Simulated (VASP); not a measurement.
Write the native input for VASP 6.6.1 that does the following.

```yaml
Task: single point
Functional: PBE
Potentials_or_basis: VASP PAW PBE potentials, release 64 (Hf_pv, Ti_sv, Si)
Cutoff: 520 eV
k_mesh: 4 × 4 × 4
Occupations: gaussian, width 0.1 eV
Spin: no spin polarisation
Dipole_correction: no
Further_INCAR_settings: ALGO = Fast; EDIFF = 1e-06; NBANDS = 29
```

The structure of HfTi2Si2 lies in POSCAR:

```
HfTi2Si2
1.0
    5.0984330855      0.0000000000      0.0000000000
    0.0000000000      5.0984330855      0.0000000000
    0.0000000000      0.0000000000      5.0690865274
Hf Ti Si
1 2 2
Direct
    0.0000000000      0.0000000000      0.0000000000
    0.0000000000      0.5000000000      0.0000000000
    0.5000000000      0.0000000000      0.0000000000
    0.5000000000      0.5000000000      0.0000000000
    0.0000000000      0.0000000000      0.5000000000
```

The cell was generated, and may not be a known phase.

These files were run (other wordings do the same):

INCAR

```
SYSTEM = HfTi2Si2
PREC = Accurate
ENCUT = 520
EDIFF = 1E-6
ISMEAR = 0
SIGMA = 0.1
LREAL = .FALSE.
LASPH = .TRUE.
NELM = 80
ALGO = Fast
ISIF = 2
LWAVE = .FALSE.
LCHARG = .FALSE.
GGA = PE
NBANDS = 29
```

KPOINTS

```
Automatic mesh
0
G
  4 4 4
  0 0 0
```

Potentials or basis: VASP PAW PBE potentials, release 64 (Hf_pv, Ti_sv, Si).

Run with:

```console
$ cat potpaw_PBE.64/Hf_pv/POTCAR potpaw_PBE.64/Ti_sv/POTCAR potpaw_PBE.64/Si/POTCAR > POTCAR
$ mpirun -np 1 vasp_std > vasp.out
```

It gave:

| Quantity | Value |
| --- | --- |
| Pressure | 0.0 GPa |
| Band gap on the k mesh | zero (bands 21 and 22 overlap by 0.97 eV) |

Caveat: spin-orbit coupling is left out, which moves the levels of the heavy elements.

It took 2.1 min on 1 thread of Intel(R) Xeon(R) 6975P-C (Granite Rapids) (shared host), peak memory 0.28 GiB.
